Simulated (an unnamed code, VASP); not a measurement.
One calculation of CuPd2F, two programs

```
CELL_PARAMETERS angstrom
-2.42557 2.42557 2.64726
2.42557 -2.42557 2.64726
2.42557 2.42557 -2.64726
ATOMIC_POSITIONS crystal
Cu 0.00000 0.00000 0.00000
Pd 0.50000 0.00000 0.50000
Pd 0.00000 0.50000 0.50000
F 0.50000 0.50000 0.00000
```

Alike in both runs: functional PBE; k mesh 14 × 14 × 14; occupations gaussian, width 0.1 eV; no spin polarisation.

The unnamed code relaxed the structure, and its values are those at the end. VASP's run is a single point on that final structure, the one shown.

```csv
,VASP,unnamed code
version,VASP 6.6.1,unnamed code
potentials or method,"VASP PAW PBE potentials, release 64 (Cu, Pd, F)","scalar-relativistic, plane waves, PAW"
plane-wave cutoff (eV),520,420
valence electrons in the cell,38,62
```

```csv
,VASP,unnamed code,unnamed code less VASP
gap on the k mesh at the Fermi level (eV),none,none,-
pressure (GPa),-0.2,0.0,+0.13
```

A gap of «none» marks a metal or a gap that the smearing closes. With one functional, cell and mesh, what is left measures potentials, basis and numerics. VASP's potentials hold 38 valence electrons a cell and the unnamed code's 62, so a difference there can come from the potentials and not from the codes.

Time and hardware:

- unnamed code: 86 s of wall time on 1 thread of an Intel Xeon Platinum 8259CL (Skylake/Cascade Lake), started by `dft run input.yaml --threads 1 --pin off --max-ram 2560MiB --backend cpu --events-out ev --progress --plain --runs-dir out`.

Each time is that of a single run on a host shared with other jobs, which can slow it. The unnamed code's time covers its whole relaxation, of 3 steps. The unnamed code was a development build.
